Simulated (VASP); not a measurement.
# ZrAl3B3N (I-4m2) in VASP: single point with PBE

Aim: the single point of ZrAl3B3N with PBE.

All numbers are computed with VASP 6.6.1; they aren't measurements. Logs are shortened: lines on timing, memory, paths and dates and some standing lists are left out, and cuts for length are marked.

### Step 1. The cell of the first run

The structure is tetragonal, space group I-4m2 (No. 119). Conventional cell: a = 4.826 Å, b = 4.826 Å, c = 12.151 Å, α = 90.00°, β = 90.00°, γ = 90.00°. Within 3.5 Å of Zr (site symmetry -4m2) lie 4 Al at 2.49 Å and 4 B at 2.81 Å and 4 N at 3.41 Å. Al (site symmetry 2mm) has 1 B at 2.07 Å and 1 Al at 2.41 Å and 2 Zr at 2.49 Å and 2 N at 2.49 Å within 2.7 Å. Within 3.2 Å of Al (site symmetry -4m2) lie 2 Al at 2.41 Å. Within 2.1 Å of B (site symmetry 2mm) lie 1 B at 1.60 Å and 1 Al at 2.07 Å. B (site symmetry -4m2) has 2 B at 1.60 Å within 2.1 Å. N (site symmetry -4m2) has 4 Al at 2.49 Å and 4 B at 2.81 Å and 4 Zr at 3.41 Å within 3.5 Å.

The cell was generated, and may not be a known phase.

### Step 2. Single point, PBE

Contents of INCAR:

```
SYSTEM = ZrAl3B3N
  PREC = Accurate
  ENCUT = 520
  EDIFF = 1E-6
  ISMEAR = 0
  SIGMA = 0.15
  LREAL = .False.
  LASPH = .True.
  NELM = 60
  ALGO = Normal
  ISIF = 2
  LWAVE = .False.
  LCHARG = .False.
  GGA = PE
  NBANDS = 28
```

Contents of KPOINTS:

```
regular mesh
0
Gamma
  4 4 4
  0 0 0
```

Contents of POSCAR:

```
ZrAl3B3N
1.0
   -2.4128237969      2.4128237969      6.0753583184
    2.4128237969     -2.4128237969      6.0753583184
    2.4128237969      2.4128237969     -6.0753583184
Zr Al B N
1 3 3 1
Direct
    0.7500000000      0.2500000000      0.5000000000
    0.3019974474      0.3019974474      0.0000000000
    0.6980025526      0.6980025526      0.0000000000
    0.5000000000      0.5000000000      0.0000000000
    0.1315525637      0.1315525637      0.0000000000
    0.8684474363      0.8684474363      0.0000000000
    0.0000000000      0.0000000000      0.0000000000
    0.2500000000      0.7500000000      0.5000000000
```

Potentials or basis: VASP PAW PBE potentials, release 64 (Zr_sv, Al, B, N).

Launch:

```
$ cat potpaw_PBE.64/Zr_sv/POTCAR potpaw_PBE.64/Al/POTCAR potpaw_PBE.64/B/POTCAR potpaw_PBE.64/N/POTCAR > POTCAR
$ mpirun -np 1 vasp_std > vasp.out
```

OUTCAR:

```text
SYSTEM = ZrAl3B3N
   PREC = Accurate
   ENCUT = 520
   EDIFF = 1E-6
   ISMEAR = 0
   LREAL = .False.
   LASPH = .True.
   NELM = 60
   ISIF = 2
   GGA = PE

 ion  position               nearest neighbor table
   1  0.750  0.250  0.500-   2 2.49   3 2.49   2 2.49   3 2.49   6 2.81   5 2.81   5 2.81   6 2.81

   2  0.302  0.302  0.000-   5 2.07   4 2.41   1 2.49   8 2.49   8 2.49   1 2.49
   3  0.698  0.698  0.000-   6 2.07   4 2.41   8 2.49   1 2.49   1 2.49   8 2.49
   4  0.500  0.500  0.000-   2 2.41   3 2.41
   5  0.132  0.132  0.000-   7 1.60   2 2.07   1 2.81   1 2.81
   6  0.868  0.868  0.000-   7 1.60   3 2.07   1 2.81   1 2.81
   7  0.000  0.000  0.000-   5 1.60   6 1.60
   8  0.250  0.750  0.500-   2 2.49   3 2.49   2 2.49   3 2.49

  LATTYP: Found a body centered tetragonal cell.
 ALAT       =     4.8256475938
 C/A-ratio  =     2.5179452914

  Lattice vectors:

 A1 = (  -2.4128237969,   2.4128237969,   6.0753583184)
 A2 = (   2.4128237969,  -2.4128237969,   6.0753583184)
 A3 = (   2.4128237969,   2.4128237969,  -6.0753583184)

Analysis of symmetry for initial positions (statically):
=====================================================================
 Subroutine PRICEL returns:
 Original cell was already a primitive cell.

 Routine SETGRP: Setting up the symmetry group for a
 body centered tetragonal supercell.

 Subroutine GETGRP returns: Found  8 space group operations
 (whereof  8 operations were pure point group operations)
 out of a pool of 16 trial point group operations.

The static configuration has the point symmetry D_2d.

Analysis of symmetry for dynamics (positions and initial velocities):
=====================================================================
 Subroutine PRICEL returns:
 Original cell was already a primitive cell.

 Routine SETGRP: Setting up the symmetry group for a
 body centered tetragonal supercell.

 Subroutine GETGRP returns: Found  8 space group operations
 (whereof  8 operations were pure point group operations)
 out of a pool of 16 trial point group operations.

The dynamic configuration has the point symmetry D_2d.

 Subroutine INISYM returns: Found  8 space group operations
 (whereof  8 operations are pure point group operations),
 and found     1 'primitive' translations

----------------------------------------------------------------------------------------

                                     Primitive cell

  volume of cell :     141.4761

  direct lattice vectors                    reciprocal lattice vectors
    -2.412823797  2.412823797  6.075358318     0.000000000  0.207226073  0.082299673
     2.412823797 -2.412823797  6.075358318     0.207226073  0.000000000  0.082299673
     2.412823797  2.412823797 -6.075358318     0.207226073  0.207226073  0.000000000

  length of vectors
     6.968028132  6.968028132  6.968028132     0.222970584  0.222970584  0.293061923

  position of ions in fractional coordinates (direct lattice)
     0.750000000  0.250000000  0.500000000
     0.301997447  0.301997447  0.000000000
     0.698002553  0.698002553  0.000000000
     0.500000000  0.500000000  0.000000000
     0.131552564  0.131552564  0.000000000
     0.868447436  0.868447436  0.000000000
     0.000000000  0.000000000  0.000000000
     0.250000000  0.750000000  0.500000000

  ion indices of the primitive-cell ions
   primitive index   ion index
                 1           1
                 2           2
                 3           3
                 4           4
                 5           5
                 6           6
                 7           7
                 8           8

----------------------------------------------------------------------------------------

 KPOINTS: regular mesh

Automatic generation of k-mesh.
 Grid dimensions read from file:
 generate k-points for:    4    4    4

 Generating k-lattice:

  Cartesian coordinates                     Fractional coordinates (reciprocal lattice)
     0.000000000  0.051806518  0.020574918     0.250000000  0.000000000  0.000000000
     0.051806518  0.000000000  0.020574918     0.000000000  0.250000000  0.000000000
     0.051806518  0.051806518  0.000000000     0.000000000  0.000000000  0.250000000

  Length of vectors
     0.055742646  0.055742646  0.073265481

  Shift w.r.t. Gamma in fractional coordinates (k-lattice)
     0.000000000  0.000000000  0.000000000

 Subroutine IBZKPT returns following result:
 ===========================================

 Found     13 irreducible k-points:

 Following reciprocal coordinates:
            Coordinates               Weight
  0.000000  0.000000  0.000000      1.000000
  0.250000  0.000000 -0.000000      8.000000
  0.500000  0.000000 -0.000000      4.000000
  0.250000  0.250000 -0.000000      8.000000
  0.500000  0.250000  0.000000     16.000000
 -0.250000  0.250000  0.000000      4.000000
  0.500000  0.500000 -0.000000      2.000000
  0.250000  0.250000  0.250000      2.000000
 -0.250000  0.250000  0.250000      4.000000
  0.500000  0.500000  0.250000      4.000000
 -0.250000  0.500000  0.250000      8.000000
 -0.250000 -0.250000  0.250000      2.000000
  0.500000  0.500000  0.500000      1.000000
   k-points           NKPTS =     13   k-points in BZ     NKDIM =     13   number of bands    NBANDS=     28
   number of dos      NEDOS =    301   number of ions     NIONS =      8
   total plane-waves  NPLWV = 157464
   dimension x,y,z NGX =    54 NGY =   54 NGZ =   54
   dimension x,y,z NGXF=   108 NGYF=  108 NGZF=  108
   ions per type =               1   3   3   1
   NGX,Y,Z   is equivalent  to a cutoff of  12.88, 12.88, 12.88 a.u.
   NGXF,Y,Z  is equivalent  to a cutoff of  25.77, 25.77, 25.77 a.u.
 SYSTEM =  ZrAl3B3N
   PREC   = accura    normal or accurate (medium, high low for compatibility)
   ISTART =      0    job   : 0-new  1-cont  2-samecut
   ICHARG =      2    charge: 1-file 2-atom 10-const
   ISPIN  =      1    spin polarized calculation?
   LNONCOLLINEAR =      F non collinear calculations
   LSORBIT =      F    spin-orbit coupling
   LASPH  =      T    aspherical Exc in radial PAW
   ENCUT  =  520.0 eV  38.22 Ry    6.18 a.u.  12.96 12.96 12.96*2*pi/ulx,y,z
   NELM   =     60;   NELMIN=  2; NELMDL= -5     # of ELM steps
   EDIFF  = 0.1E-05   stopping-criterion for ELM
   LREAL  =      F    real-space projection
   EDIFFG = 0.1E-04   stopping-criterion for IOM
   NSW    =      0    number of steps for IOM
   IBRION =     -1    ionic relax: 0-MD 1-quasi-New 2-CG
   NFREE  =      0    steps in history (QN), initial steepest desc. (CG)
   ISIF   =      2    stress and relaxation
   ISYM   =      2    0-nonsym 1-usesym 2-fastsym
   POTIM  = 0.5000    time-step for ionic-motion
   TEBEG  =    0.0;   TEEND  =   0.0 temperature during run
   PSTRESS=    0.0 pullay stress
   NELECT =      35.0000    total number of electrons
   NUPDOWN=      -1.0000    fix difference up-down
   EMIN   =  10.00;   EMAX   =-10.00  energy-range for DOS
   EFERMI =   0.00;   METHOD = LEGACY
   ISMEAR =     0;   SIGMA  =   0.15  broadening in eV -4-tet -1-fermi 0-gaus
   EFERMI_NEDOS =   21; number of points for ismear=-14 and -15
   IALGO  =     38    algorithm
   IMIX   =      4    mixing-type and parameters
     AMIX     =   0.40;   BMIX     =  1.00
     AMIX_MAG =   1.60;   BMIX_MAG =  1.00
  volume/ion in A,a.u.               =      17.68       119.34
  Fermi-wavevector in a.u.,A,eV,Ry     =   1.027708  1.942087 14.370257  1.056184
  Thomas-Fermi vector in A             =   2.161667
   LORBIT       =      0    0 simple, 1 ext, 2 COOP (PROOUT), +10 PAW based schemes
   GGA     = PE    functional components
   LHFCALC =     F    Hartree Fock is set to
   AEXX    =    0.0000 exact exchange contribution
   IVDW    =     0    specifies the selected vdW correction
   LEPSILON=     F    determine dielectric tensor
   LRPA    =     F    only Hartree local field effects (RPA)
 non-spin polarized calculation
 Gauss-broadening in eV      SIGMA  =   0.15
  energy-cutoff  :      520.00
  volume of cell :      141.48
 maximum number of plane-waves:      3848
 NGX is ok and might be reduce to    54

 number of electron      35.0000000 magnetization

 Free energy of the ion-electron system (eV)
  ---------------------------------------------------
  ext. energy  EPLUGINS =         0.00000000
  ---------------------------------------------------
  free energy    TOTEN  =       -37.01808879 eV

  energy without entropy =      -36.94267862  energy(sigma->0) =      -36.98038371

 E-fermi :   4.0494     XC(G=0):  -9.3100

 val. band max:        4.0278914499   @ k =   0.5000   0.2500   0.0000
 cond. band min:       4.0496757715   @ k =   0.2500   0.0000  -0.0000
 fundamental gap:      0.0217843215
 Fermi energy:         4.0493535132

 k-point     1 :       0.0000    0.0000    0.0000
  band No.  band energies     occupation
      1     -44.8302      2.00000
      2     -23.0264      2.00000
      3     -23.0264      2.00000
      4     -22.9053      2.00000
      5      -8.8761      2.00000
      6      -4.6520      2.00000
[... 20 lines left out ...]
     27       8.7526      0.00000
     28       9.1933      0.00000

 k-point     2 :       0.2500    0.0000   -0.0000
  band No.  band energies     occupation
      1     -44.8299      2.00000
      2     -23.0356      2.00000
      3     -23.0261      2.00000
      4     -22.9046      2.00000
      5      -8.7807      2.00000
      6      -4.5953      2.00000
[... 20 lines left out ...]
     27       8.7017      0.00000
     28       8.8086      0.00000

 k-point     3 :       0.5000    0.0000   -0.0000
  band No.  band energies     occupation
      1     -44.8296      2.00000
      2     -23.0448      2.00000
      3     -23.0258      2.00000
      4     -22.9038      2.00000
      5      -8.6789      2.00000
      6      -4.5368      2.00000
[... 275 lines left out ...]
      3     -23.0264      2.00000
      4     -22.9054      2.00000
      5      -8.8667      2.00000
      6      -4.6336      2.00000
[... 20 lines left out ...]
     27       8.7470      0.00000
     28       9.0839      0.00000

 k-point    13 :       0.5000    0.5000    0.5000
  band No.  band energies     occupation
      1     -44.8302      2.00000
      2     -23.0264      2.00000
      3     -23.0264      2.00000
      4     -22.9054      2.00000
      5      -8.8573      2.00000
      6      -4.6135      2.00000
[... 20 lines left out ...]
     27       8.5843      0.00000
     28       8.8011      0.00000

------------------------ aborting loop because EDIFF is reached ----------------------------------------

  FORCE on cell =-STRESS in cart. coord.  units (eV):
  Direction    XX          YY          ZZ          XY          YZ          ZX
  --------------------------------------------------------------------------------------
  -------------------------------------------------------------------------------------
  Total       -0.0139682     -0.0139682     -0.0486057      0.0000000      0.0000000      0.0000000
  in kB       -0.1581864     -0.1581864     -0.5504465      0.0000000      0.0000000      0.0000000
  external PRESSURE =      -0.2889398 kB  Pullay stress =       0.0000000 kB

 VOLUME and BASIS-vectors are now :
 -----------------------------------------------------------------------------
  energy-cutoff  :      520.00
  volume of cell :      141.48
      direct lattice vectors                 reciprocal lattice vectors
    -2.412823797  2.412823797  6.075358318     0.000000000  0.207226073  0.082299673
     2.412823797 -2.412823797  6.075358318     0.207226073  0.000000000  0.082299673
     2.412823797  2.412823797 -6.075358318     0.207226073  0.207226073  0.000000000

 POSITION                                       TOTAL-FORCE (eV/Angst)
 -----------------------------------------------------------------------------------
     -0.00000      2.41282      3.03768         0.000000     -0.000000      0.000000
      0.00000      0.00000      3.66949        -0.000000      0.000000     -0.000822
      0.00000      0.00000      8.48123        -0.000000      0.000000      0.000822
      0.00000      0.00000      6.07536         0.000000     -0.000000      0.000000
      0.00000      0.00000      1.59846        -0.000000     -0.000000     -0.007112
      0.00000      0.00000     10.55226         0.000000      0.000000      0.007112
      0.00000      0.00000      0.00000         0.000000     -0.000000     -0.000000
      2.41282     -0.00000      3.03768         0.000000     -0.000000      0.000000
 -----------------------------------------------------------------------------------
    total drift:                               -0.000000      0.000000      0.000000

  FREE ENERGIE OF THE ION-ELECTRON SYSTEM (eV)
  ---------------------------------------------------
  free  energy   TOTEN  =       -37.0180887929 eV

  energy  without entropy=      -36.9426786222  energy(sigma->0) =      -36.98038371
```

It took 54 s on 1 thread of Intel Xeon 8481C, shared host; peak memory 0.42 GiB.

What came out:

| Item | Value |
| --- | --- |
| Free energy | -37.0181 eV |
| Pressure | 0.0 GPa |
| Largest force | 0.007 eV/Å |
| Band gap on the k mesh | zero (an odd number of electrons rules out a gap without spin polarisation) |

Forces on the atoms (eV/Å):
```
Zr   0.000  0.000  0.000
Al   0.000  0.000 -0.001
Al   0.000  0.000  0.001
Al   0.000  0.000  0.000
B    0.000  0.000 -0.007
B    0.000  0.000  0.007
B    0.000  0.000  0.000
N    0.000  0.000  0.000
```

Levels at points of the mesh, in eV from the Fermi level:
```
           k point  band 15  band 16  band 17  band 18  band 19  band 20
(0.00, 0.00, 0.00)    -2.19    -0.11     0.16     0.82     0.82     1.24
(0.50, 0.00, 0.00)    -0.93    -0.54    -0.28    -0.10     0.61     0.84
(0.50, 0.50, 0.00)    -1.62    -1.14    -0.91    -0.31    -0.13     0.82
(0.50, 0.50, 0.50)    -1.24    -1.22    -0.62    -0.62     0.18     1.11
```

Caveat: an odd number of electrons without spin polarisation forces a metal; a magnetic or distorted state may lie lower.

The gap in the log of VASP goes by the Fermi energy; the results here count the filled bands.